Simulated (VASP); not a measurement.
## Cd: single point with PBE

Crystal: Cd.

```
Cd
1.0
     2.99682    0.00000    0.00000
     0.00000    2.99682    0.00000
     0.00000    0.00000    2.99682
Cd
1
Direct
  0.00000 0.00000 0.00000
```

This isn't the form of Cd at room conditions, which is hcp.

```
Program                 : VASP 6.6.1
Task                    : single point
Functional              : PBE
Potentials or basis     : VASP PAW PBE potentials, release 64 (Cd)
Cutoff                  : 400 eV
k mesh                  : 18 × 18 × 18
Occupations             : gaussian, width 0.1 eV
Spin                    : no spin polarisation
Dipole correction       : no
k mesh for the DOS      : 27 × 27 × 27
Occupations for the DOS : tetrahedron
Further INCAR settings  : ALGO = Normal; EDIFF = 1e-06; NBANDS = 12
```

```yaml
Valence_electrons_inside_the_program's_atomic_spheres: Cd 10.30
```

Levels at points of the mesh, in eV from the Fermi level:
```
           k point  band 2  band 3  band 4  band 5  band 6  band 7  band 8  band 9  band 10  band 11
(0.00, 0.00, 0.00)   -9.46   -8.16   -8.16   -8.16   -7.42    9.71    9.71    9.71    13.17    13.17
```

It took 34 s on 1 thread of Intel(R) Xeon(R) 6975P-C (Granite Rapids) (shared host), peak memory 0.23 GiB.
